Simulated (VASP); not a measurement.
Wanted: the native input for a VASP 6.6.1 run.

```
Task                   : single point
Functional             : LDA
Potentials or basis    : VASP PAW LDA potentials, release 64 (Si, C)
Cutoff                 : 600 eV
k mesh                 : 10 × 10 × 10
Occupations            : gaussian, width 0.01 eV
Spin                   : no spin polarisation
Dipole correction      : no
Further INCAR settings : ALGO = Normal; EDIFF = 1e-06; NBANDS = 11
```

The structure of SiC lies in POSCAR:

```
SiC
1.0
    0.0000000000      2.1428393703      2.1428393703
    2.1428393703      0.0000000000      2.1428393703
    2.1428393703      2.1428393703      0.0000000000
Si C
1 1
Direct
    0.0000000000      0.0000000000      0.0000000000
    0.2500000000      0.2500000000      0.2500000000
```

The input as run:

INCAR

```
SYSTEM = SiC
ALGO = Normal
EDIFF = 1E-6
ENCUT = 600
GGA_COMPAT = .False.
ISIF = 2
ISMEAR = 0
LASPH = .True.
LCHARG = .False.
LREAL = .False.
LWAVE = .False.
NBANDS = 11
NELM = 120
PREC = Accurate
SIGMA = 0.01
```

KPOINTS

```
k-points
0
Gamma
  10 10 10
  0 0 0
```

Potentials or basis: VASP PAW LDA potentials, release 64 (Si, C).

Run with:

```console
$ cat potpaw_LDA.64/Si/POTCAR potpaw_LDA.64/C/POTCAR > POTCAR
$ mpirun -np 1 vasp_std > vasp.out
```

Results of the run:

* Pressure: 7.6 GPa
* Band gap on the k mesh: 1.26 eV (least direct gap 4.55 eV)

Caveat: the cell stands under pressure.

It took 5.1 s on 1 thread of Intel Xeon 8481C, with other jobs on the host, peak memory 0.13 GiB.
